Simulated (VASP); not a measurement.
Wanted: the native input for a VASP 6.6.1 run.

| Item | Value |
| --- | --- |
| Task | single point |
| Functional | PBEsol |
| Potentials or basis | VASP PAW PBE potentials, release 64 (Mn_pv, S) |
| Cutoff | 500 eV |
| k mesh | 7 × 7 × 7 |
| Occupations | fermi-dirac, width 0.1 eV |
| Spin | collinear spin, ferromagnetic start |
| Starting moments | [4.0, 4.0, 0.0, 0.0] μB |
| Dipole correction | no |
| Further INCAR settings | ALGO = Normal; EDIFF = 1e-06; NBANDS = 31 |

The structure of MnS lies in POSCAR:

```
MnS
1.0
    1.8300000000      1.0565500000      5.9418400000
   -1.8300000000      1.0565500000      5.9418400000
    0.0000000000     -2.1131000000      5.9418400000
Mn S
2 2
Direct
    0.0000000000      0.0000000000      0.0000000000
    0.5000000000      0.5000000000      0.5000000000
    0.7500000000      0.7500000000      0.7500000000
    0.2500000000      0.2500000000      0.2500000000
```

These files were run (other wordings do the same):

INCAR

```
SYSTEM = MnS
PREC = Accurate
ENCUT = 500
EDIFF = 1E-6
ISMEAR = -1
SIGMA = 0.1
LREAL = .False.
LASPH = .True.
NELM = 200
ALGO = Normal
ISIF = 2
LWAVE = .False.
LCHARG = .False.
ISPIN = 2
MAGMOM = 4 4 0 0
LORBIT = 11
LMAXMIX = 4
GGA = PS
NBANDS = 31
GGA_COMPAT = .False.
```

KPOINTS

```
Automatic mesh
0
Gamma
  7 7 7
  0 0 0
```

Potentials or basis: VASP PAW PBE potentials, release 64 (Mn_pv, S).

Run with:

```bash
$ cat potpaw_PBE.64/Mn_pv/POTCAR potpaw_PBE.64/S/POTCAR > POTCAR
$ mpirun -np 1 vasp_std > vasp.out
```

Results of the run:

The pressure is -6.6 GPa. The net moment is 9.16 μB per cell, the site moments are Mn +4.16; S +0.09 μB and the valence electrons inside the program's atomic spheres are Mn 11.34; S 3.69.

Caveat: the cell stands under tension; the PAW data sets were made with another functional, which shifts forces and pressure a little; the run started ferromagnetic, and an antiferromagnetic order may lie lower in energy.

Wall time 7.1 min on 1 thread of Intel Xeon 8481C (shared host), peak memory 0.47 GiB.
